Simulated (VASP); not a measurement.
# Ta7Ti (Fm-3m) in VASP: single point with PBE

Aim: the single point of Ta7Ti with PBE.

Program: VASP 6.6.1. These are calculated values, not measurements. Logs are shortened: lines on timing, memory, paths and dates and some standing lists are left out, and cuts for length are marked.

## (1) The cell of the first run

Symmetry: Fm-3m, No. 225, cubic system. Conventional cell: a = 9.718 Å, b = 9.718 Å, c = 9.718 Å, α = 90.00°, β = 90.00°, γ = 90.00°. Within 3.1 Å of Ti (site symmetry m-3m) lie 6 Ta at 2.36 Å. Within 3.1 Å of Ta (site symmetry 4mm) lie 1 Ti at 2.36 Å and 1 Ta at 2.49 Å. Ta (site symmetry m-3m) has 6 Ta at 2.49 Å within 3.3 Å.

The cell was generated, and may not be a known phase.

## (2) Single point, PBE

File INCAR:

```
PREC = Accurate
ENCUT = 500
EDIFF = 1E-6
ISMEAR = 0
SIGMA = 0.2
LREAL = F
LASPH = T
NELM = 120
ALGO = Normal
ISIF = 2
LWAVE = F
LCHARG = F
GGA = PE
NBANDS = 54
GGA_COMPAT = F
```

File KPOINTS:

```
regular mesh
0
Gamma
  3 3 3
```

File POSCAR:

```
Ta7Ti
1.0
    0.0000000000      4.8588898846      4.8588898846
    4.8588898846      0.0000000000      4.8588898846
    4.8588898846      4.8588898846      0.0000000000
Ti Ta
1 7
Direct
    0.5000000000      0.5000000000      0.5000000000
    0.7432707087      0.2567292913      0.2567292913
    0.2567292913      0.7432707087      0.7432707087
    0.2567292913      0.7432707087      0.2567292913
    0.7432707087      0.2567292913      0.7432707087
    0.2567292913      0.2567292913      0.7432707087
    0.7432707087      0.7432707087      0.2567292913
    0.0000000000      0.0000000000      0.0000000000
```

Potentials or basis: VASP PAW PBE potentials, release 64 (Ti_sv, Ta_pv).

The run is started by

```bash
> cat potpaw_PBE.64/Ti_sv/POTCAR potpaw_PBE.64/Ta_pv/POTCAR > POTCAR
> mpirun -np 1 vasp_std > vasp.out
```

OUTCAR:

```text
PREC = Accurate
   ENCUT = 500
   EDIFF = 1E-6
   ISMEAR = 0
   LREAL = F
   LASPH = T
   NELM = 120
   ISIF = 2
   GGA = PE

 ion  position               nearest neighbor table
   1  0.500  0.500  0.500-   2 2.36   3 2.36   4 2.36   5 2.36   6 2.36   7 2.36
   2  0.743  0.257  0.257-   1 2.36   8 2.49   5 3.34   6 3.34   7 3.34   4 3.34   6 3.53   4 3.53
                             5 3.53   7 3.53
   3  0.257  0.743  0.743-   1 2.36   8 2.49   5 3.34   6 3.34   7 3.34   4 3.34   6 3.53   4 3.53
                             5 3.53   7 3.53
   4  0.257  0.743  0.257-   1 2.36   8 2.49   3 3.34   6 3.34   7 3.34   2 3.34   6 3.53   3 3.53
                             2 3.53   7 3.53
   5  0.743  0.257  0.743-   1 2.36   8 2.49   3 3.34   6 3.34   7 3.34   2 3.34   6 3.53   3 3.53
                             2 3.53   7 3.53
   6  0.257  0.257  0.743-   1 2.36   8 2.49   3 3.34   4 3.34   5 3.34   2 3.34   4 3.53   3 3.53
                             2 3.53   5 3.53
   7  0.743  0.743  0.257-   1 2.36   8 2.49   3 3.34   4 3.34   5 3.34   2 3.34   2 3.53   5 3.53
                             4 3.53   3 3.53
   8  0.000  0.000  0.000-   2 2.49   3 2.49   4 2.49   5 2.49   6 2.49   7 2.49

  LATTYP: Found a face centered cubic cell.
 ALAT       =     9.7177797692

  Lattice vectors:

 A1 = (   0.0000000000,   4.8588898846,   4.8588898846)
 A2 = (   4.8588898846,   0.0000000000,   4.8588898846)
 A3 = (   4.8588898846,   4.8588898846,   0.0000000000)

Analysis of symmetry for initial positions (statically):
=====================================================================
 Subroutine PRICEL returns:
 Original cell was already a primitive cell.

 Routine SETGRP: Setting up the symmetry group for a
 face centered cubic supercell.

 Subroutine GETGRP returns: Found 48 space group operations
 (whereof 48 operations were pure point group operations)
 out of a pool of 48 trial point group operations.

The static configuration has the point symmetry O_h .

Analysis of symmetry for dynamics (positions and initial velocities):
=====================================================================
 Subroutine PRICEL returns:
 Original cell was already a primitive cell.

 Routine SETGRP: Setting up the symmetry group for a
 face centered cubic supercell.

 Subroutine GETGRP returns: Found 48 space group operations
 (whereof 48 operations were pure point group operations)
 out of a pool of 48 trial point group operations.

The dynamic configuration has the point symmetry O_h .

 Subroutine INISYM returns: Found 48 space group operations
 (whereof 48 operations are pure point group operations),
 and found     1 'primitive' translations

----------------------------------------------------------------------------------------

                                     Primitive cell

  volume of cell :     229.4252

  direct lattice vectors                    reciprocal lattice vectors
     0.000000000  4.858889885  4.858889885    -0.102904164  0.102904164  0.102904164
     4.858889885  0.000000000  4.858889885     0.102904164 -0.102904164  0.102904164
     4.858889885  4.858889885  0.000000000     0.102904164  0.102904164 -0.102904164

  length of vectors
     6.871507973  6.871507973  6.871507973     0.178235240  0.178235240  0.178235240

  position of ions in fractional coordinates (direct lattice)
     0.500000000  0.500000000  0.500000000
     0.743270709  0.256729291  0.256729291
     0.256729291  0.743270709  0.743270709
     0.256729291  0.743270709  0.256729291
     0.743270709  0.256729291  0.743270709
     0.256729291  0.256729291  0.743270709
     0.743270709  0.743270709  0.256729291
     0.000000000  0.000000000  0.000000000

  ion indices of the primitive-cell ions
   primitive index   ion index
                 1           1
                 2           2
                 3           3
                 4           4
                 5           5
                 6           6
                 7           7
                 8           8

----------------------------------------------------------------------------------------

 KPOINTS: regular mesh

Automatic generation of k-mesh.
 Grid dimensions read from file:
 generate k-points for:    3    3    3

 Generating k-lattice:

  Cartesian coordinates                     Fractional coordinates (reciprocal lattice)
    -0.034301388  0.034301388  0.034301388     0.333333333  0.000000000  0.000000000
     0.034301388 -0.034301388  0.034301388     0.000000000  0.333333333  0.000000000
     0.034301388  0.034301388 -0.034301388     0.000000000  0.000000000  0.333333333

  Length of vectors
     0.059411747  0.059411747  0.059411747

  Shift w.r.t. Gamma in fractional coordinates (k-lattice)
     0.000000000  0.000000000  0.000000000

 Subroutine IBZKPT returns following result:
 ===========================================

 Found      4 irreducible k-points:

 Following reciprocal coordinates:
            Coordinates               Weight
  0.000000  0.000000  0.000000      1.000000
  0.333333  0.000000  0.000000      8.000000
  0.333333  0.333333  0.000000      6.000000
 -0.333333  0.333333  0.000000     12.000000
   k-points           NKPTS =      4   k-points in BZ     NKDIM =      4   number of bands    NBANDS=     54
   number of dos      NEDOS =    301   number of ions     NIONS =      8
   total plane-waves  NPLWV = 125000
   dimension x,y,z NGX =    50 NGY =   50 NGZ =   50
   dimension x,y,z NGXF=   100 NGYF=  100 NGZF=  100
   ions per type =               1   7
   NGX,Y,Z   is equivalent  to a cutoff of  12.10, 12.10, 12.10 a.u.
   NGXF,Y,Z  is equivalent  to a cutoff of  24.19, 24.19, 24.19 a.u.
 SYSTEM =  unknown system
   PREC   = accura    normal or accurate (medium, high low for compatibility)
   ISTART =      0    job   : 0-new  1-cont  2-samecut
   ICHARG =      2    charge: 1-file 2-atom 10-const
   ISPIN  =      1    spin polarized calculation?
   LNONCOLLINEAR =      F non collinear calculations
   LSORBIT =      F    spin-orbit coupling
   LASPH  =      T    aspherical Exc in radial PAW
   ENCUT  =  500.0 eV  36.75 Ry    6.06 a.u.  12.53 12.53 12.53*2*pi/ulx,y,z
   NELM   =    120;   NELMIN=  2; NELMDL= -5     # of ELM steps
   EDIFF  = 0.1E-05   stopping-criterion for ELM
   LREAL  =      F    real-space projection
   EDIFFG = 0.1E-04   stopping-criterion for IOM
   NSW    =      0    number of steps for IOM
   IBRION =     -1    ionic relax: 0-MD 1-quasi-New 2-CG
   NFREE  =      0    steps in history (QN), initial steepest desc. (CG)
   ISIF   =      2    stress and relaxation
   ISYM   =      2    0-nonsym 1-usesym 2-fastsym
   POTIM  = 0.5000    time-step for ionic-motion
   TEBEG  =    0.0;   TEEND  =   0.0 temperature during run
   PSTRESS=    0.0 pullay stress
   NELECT =      89.0000    total number of electrons
   NUPDOWN=      -1.0000    fix difference up-down
   EMIN   =  10.00;   EMAX   =-10.00  energy-range for DOS
   EFERMI =   0.00;   METHOD = LEGACY
   ISMEAR =     0;   SIGMA  =   0.20  broadening in eV -4-tet -1-fermi 0-gaus
   EFERMI_NEDOS =   21; number of points for ismear=-14 and -15
   IALGO  =     38    algorithm
   IMIX   =      4    mixing-type and parameters
     AMIX     =   0.40;   BMIX     =  1.00
     AMIX_MAG =   1.60;   BMIX_MAG =  1.00
  volume/ion in A,a.u.               =      28.68       193.53
  Fermi-wavevector in a.u.,A,eV,Ry     =   1.193964  2.256264 19.395775  1.425549
  Thomas-Fermi vector in A             =   2.329965
   LORBIT       =      0    0 simple, 1 ext, 2 COOP (PROOUT), +10 PAW based schemes
   GGA     = PE    functional components
   LHFCALC =     F    Hartree Fock is set to
   AEXX    =    0.0000 exact exchange contribution
   IVDW    =     0    specifies the selected vdW correction
   LEPSILON=     F    determine dielectric tensor
   LRPA    =     F    only Hartree local field effects (RPA)
 non-spin polarized calculation
 Gauss-broadening in eV      SIGMA  =   0.20
  energy-cutoff  :      500.00
  volume of cell :      229.43
 maximum number of plane-waves:      5846
 NGX is ok and might be reduce to    50

 number of electron      89.0000008 magnetization

 Free energy of the ion-electron system (eV)
  ---------------------------------------------------
  ext. energy  EPLUGINS =         0.00000000
  ---------------------------------------------------
  free energy    TOTEN  =       -70.64678902 eV

  energy without entropy =      -70.26439604  energy(sigma->0) =      -70.45559253

 E-fermi :   2.2261     XC(G=0):  -9.7244

 val. band max:        2.1435792788   @ k =   0.3333   0.3333   0.0000
 cond. band min:       2.2357984297   @ k =  -0.3333   0.3333   0.0000
 fundamental gap:      0.0922191509
 Fermi energy:         2.2260536186

 k-point     1 :       0.0000    0.0000    0.0000
  band No.  band energies     occupation
      1     -52.8471      2.00000
      2     -33.0158      2.00000
      3     -33.0158      2.00000
      4     -33.0158      2.00000
      5     -32.6205      2.00000
      6     -32.6205      2.00000
[... 46 lines left out ...]
     53       4.4521      0.00000
     54       4.4523      0.00000

 k-point     2 :       0.3333    0.0000    0.0000
  band No.  band energies     occupation
      1     -52.8472      2.00000
      2     -32.9200      2.00000
      3     -32.8925      2.00000
      4     -32.8925      2.00000
      5     -32.6758      2.00000
      6     -32.6184      2.00000
[... 46 lines left out ...]
     53       3.8840      0.00000
     54       4.2268      0.00000

 k-point     3 :       0.3333    0.3333    0.0000
  band No.  band energies     occupation
      1     -52.8471      2.00000
      2     -32.9954      2.00000
      3     -32.9954      2.00000
      4     -32.8577      2.00000
      5     -32.6760      2.00000
      6     -32.6206      2.00000
[... 46 lines left out ...]
     53       3.7201      0.00000
     54       3.7394      0.00000

 k-point     4 :      -0.3333    0.3333    0.0000
  band No.  band energies     occupation
      1     -52.8471      2.00000
      2     -32.9740      2.00000
      3     -32.8908      2.00000
      4     -32.8693      2.00000
      5     -32.6742      2.00000
      6     -32.6346      2.00000
[... 46 lines left out ...]
     53       3.7628      0.00000
     54       3.8237      0.00000

------------------------ aborting loop because EDIFF is reached ----------------------------------------

  FORCE on cell =-STRESS in cart. coord.  units (eV):
  Direction    XX          YY          ZZ          XY          YZ          ZX
  --------------------------------------------------------------------------------------
  -------------------------------------------------------------------------------------
  Total        0.2193311      0.2193311      0.2193311     -0.0000000     -0.0000000     -0.0000000
  in kB        1.5316854      1.5316854      1.5316854     -0.0000000     -0.0000000     -0.0000000
  external PRESSURE =       1.5316854 kB  Pullay stress =       0.0000000 kB

 VOLUME and BASIS-vectors are now :
 -----------------------------------------------------------------------------
  energy-cutoff  :      500.00
  volume of cell :      229.43
      direct lattice vectors                 reciprocal lattice vectors
     0.000000000  4.858889885  4.858889885    -0.102904164  0.102904164  0.102904164
     4.858889885  0.000000000  4.858889885     0.102904164 -0.102904164  0.102904164
     4.858889885  4.858889885  0.000000000     0.102904164  0.102904164 -0.102904164

 POSITION                                       TOTAL-FORCE (eV/Angst)
 -----------------------------------------------------------------------------------
      4.85889      4.85889      4.85889         0.000000      0.000000     -0.000000
      2.49484      4.85889      4.85889         0.042649      0.000000      0.000000
      7.22294      4.85889      4.85889        -0.042649      0.000000      0.000000
      4.85889      2.49484      4.85889         0.000000      0.042649      0.000000
      4.85889      7.22294      4.85889         0.000000     -0.042649      0.000000
      4.85889      4.85889      2.49484         0.000000      0.000000      0.042649
      4.85889      4.85889      7.22294         0.000000      0.000000     -0.042649
      0.00000      0.00000      0.00000         0.000000      0.000000      0.000000
 -----------------------------------------------------------------------------------
    total drift:                               -0.000000     -0.000000     -0.000000

  FREE ENERGIE OF THE ION-ELECTRON SYSTEM (eV)
  ---------------------------------------------------
  free  energy   TOTEN  =       -70.6467890216 eV

  energy  without entropy=      -70.2643960420  energy(sigma->0) =      -70.45559253
```

Run time: 2.2 min. Hardware: 1 thread of Intel Xeon 8481C, shared host; peak memory 0.35 GiB.

What came out:

```
Free energy            : -70.6468 eV
Pressure               : 0.2 GPa
Largest force          : 0.043 eV/Å
Band gap on the k mesh : zero (an odd number of electrons rules out a gap without spin polarisation)
```

Forces on the atoms (eV/Å):
```
Ti   0.000  0.000  0.000
Ta   0.043  0.000  0.000
Ta  -0.043  0.000  0.000
Ta   0.000  0.043  0.000
Ta   0.000 -0.043  0.000
Ta   0.000  0.000  0.043
Ta   0.000  0.000 -0.043
Ta   0.000  0.000  0.000
```

Levels at points of the mesh, in eV from the Fermi level:
```
           k point  band 40  band 41  band 42  band 43  band 44  band 45  band 46  band 47  band 48  band 49
(0.00, 0.00, 0.00)    -0.48    -0.48     0.05     0.05     0.05     0.17     1.46     1.46     1.46     1.54
```

Caveat: the k points lie up to 0.37 Å⁻¹ apart, too coarse for converged energies and pressures of a metal; spin-orbit coupling is left out, which moves the levels of the heavy elements.

The gap in the log of VASP goes by the Fermi energy; the results here count the filled bands.